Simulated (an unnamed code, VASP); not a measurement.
**One calculation of CoSi, two programs**

```
Co Si
1.0
     4.43085    0.00000    0.00000
     0.00000    4.43085    0.00000
     0.00000    0.00000    4.43085
Co Si
4 4
Direct
  0.13720 0.13720 0.13720
  0.36280 0.86280 0.63720
  0.63720 0.36280 0.86280
  0.86280 0.63720 0.36280
  0.84250 0.84250 0.84250
  0.65750 0.15750 0.34250
  0.34250 0.65750 0.15750
  0.15750 0.34250 0.65750
```

Change from the starting cell: mode 4 (185.2 1/cm) frozen in, largest displacement -0.060 Å.

Alike in both runs: task single point; functional PBE; k mesh 10 × 10 × 10; occupations gaussian, width 0.15 eV; no spin polarisation.

|  | VASP | unnamed code |
| --- | --- | --- |
| version | VASP 6.6.1 | unnamed code |
| potentials or method | VASP PAW PBE potentials, release 64 (Co, Si) | scalar-relativistic, plane waves, PAW |
| plane-wave cutoff (eV) | 520 | 420 |
| valence electrons in the cell | 52 | 84 |

The unnamed code gave:

```
gap on the k mesh at the Fermi level (eV) : none
pressure (GPa)                            : 1.5
rms of the force components (eV/Å)        : 0.175
```

Question: What did VASP give for the same quantities?

Answer: gap on the k mesh at the Fermi level (eV): none; pressure (GPa): 1.4; rms of the force components (eV/Å): 0.180.

Atom by atom the forces differ by 0.004 eV/Å (rms over components). A gap of «none» marks a metal or a gap that the smearing closes. VASP's potentials hold 52 valence electrons a cell and the unnamed code's 84, so a difference there can come from the potentials and not from the codes.

How long it took:

|  | VASP | unnamed code |
| --- | --- | --- |
| wall time | not given | 19 s |
| run on | 1 core | 2 threads |
| processor | Intel Xeon 6975P-C (Granite Rapids) | Intel Xeon at 2.7 GHz |
| launch command | `mpirun -np 1 vasp_std > vasp.out` | `dft run input.yaml --threads 2 --pin off --max-ram 5120MiB --backend cpu --events-out ev --progress --plain --runs-dir out` |

Each run was timed once on a shared host, so it is rough. A run may also have computed things that aren't shown. The unnamed code was a development build. These times show the scale of the cost.
